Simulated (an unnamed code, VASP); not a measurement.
**One calculation of NiO, two programs**

```xyz
4
Lattice="1.4909 0.8608 2.4344 -1.4909 2.5823 0.0000 -2.9818 -1.7216 2.4344" Properties=species:S:1:pos:R:3 pbc="T T T"
Ni    1.4909    0.8608    2.4344
Ni    0.0000    1.7216    4.8689
O     0.0000    0.0000    3.6517
O    -1.4909    0.8608    6.0861
```

Alike in both runs: task single point; functional PBE; k mesh 10 × 10 × 6; occupations gaussian, width 0.05 eV; collinear spin.

```csv
,VASP,unnamed code
version,VASP 6.6.1,unnamed code
potentials or method,"VASP PAW PBE potentials, release 64 (Ni, O)","scalar-relativistic, plane waves, PAW"
plane-wave cutoff (eV),520,420
valence electrons in the cell,32,48
```

|  | VASP | unnamed code | unnamed code less VASP |
| --- | --- | --- | --- |
| gap on the k mesh at the Fermi level (eV) | none | none | - |
| pressure (GPa) | -0.4 | 0.0 | +0.41 |
| net moment per atom (μB) | 0.90 | 0.91 | +0.012 |
| size of the moment on the site where the two differ most (μB) | 0.28 | 0.30 | +0.021 |

Site moments also hang on the region over which each program counts them. A gap of «none» marks a metal or a gap that the smearing closes. VASP's potentials hold 32 valence electrons a cell and the unnamed code's 48, so a difference there can come from the potentials and not from the codes.

How long it took:

|  | VASP | unnamed code |
| --- | --- | --- |
| wall time | not given | 18 s |
| run on | 1 core | 2 threads |
| processor | Intel Xeon 6975P-C (Granite Rapids) | Arm Neoverse V1 |
| launch command | `mpirun -np 1 vasp_std > vasp.out` | `dft run input.yaml --threads 2 --pin off --max-ram 5120MiB --backend cpu --events-out ev --progress --plain --runs-dir out` |

Each run was timed once on a shared host, so it is rough. A time includes anything else that the run computed. The unnamed code was a development build.
